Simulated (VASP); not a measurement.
Crystal: Si2W.

```
CELL_PARAMETERS angstrom
-1.60690 1.60690 3.91495
1.60690 -1.60690 3.91495
1.60690 1.60690 -3.91495
ATOMIC_POSITIONS crystal
W 0.00000 0.00000 0.00000
Si 0.66530 0.66530 0.00000
Si 0.33470 0.33470 0.00000
```

Program: VASP 6.6.1. Alike in all runs: task single point; potentials or basis VASP PAW PBE potentials, release 64 (W_sv, Si); no spin polarisation; cell as given; smearing fermi-dirac 0.05 eV.

Q: Order these runs on this cell by their pressure, lowest first.
A. level PBEsol+U; U W d U = 6.0 eV; k mesh 12 × 12 × 12; cutoff (eV) 520
B. level PBE-based screened hybrid with 35 % exact exchange; k mesh 7 × 7 × 7; cutoff (eV) 450; grid for exact exchange (PRECFOCK) Normal; share of exact exchange 0.35; second try timeout; screening parameter 0.20787 1/Å
C. level PBEsol+U; U W d U = 2.0 eV; k mesh 12 × 12 × 12; cutoff (eV) 520

A: B (-5.2 GPa), C (0.1 GPa), A (4.3 GPa).

Caveats: the PAW data sets were made with another functional, which shifts forces and pressure a little; U without spin polarisation on a metal has little footing (at least some runs); the U is typed as a test and isn't derived for this compound (at least some runs); the cell stands under pressure (at least some runs); the cell stands under tension (at least some runs).

Timing: 3 timed runs behind this (inputs of 3 atoms) took 52 s to 23 min of wall time each, on 1 to 8 MPI ranks of AMD EPYC 9R45 (Zen 5) or Intel Xeon 6975P-C (Granite Rapids). Launch command of the longest: `mpirun -np 8 vasp_std > vasp.out`. The hosts were shared, so the times are rough.
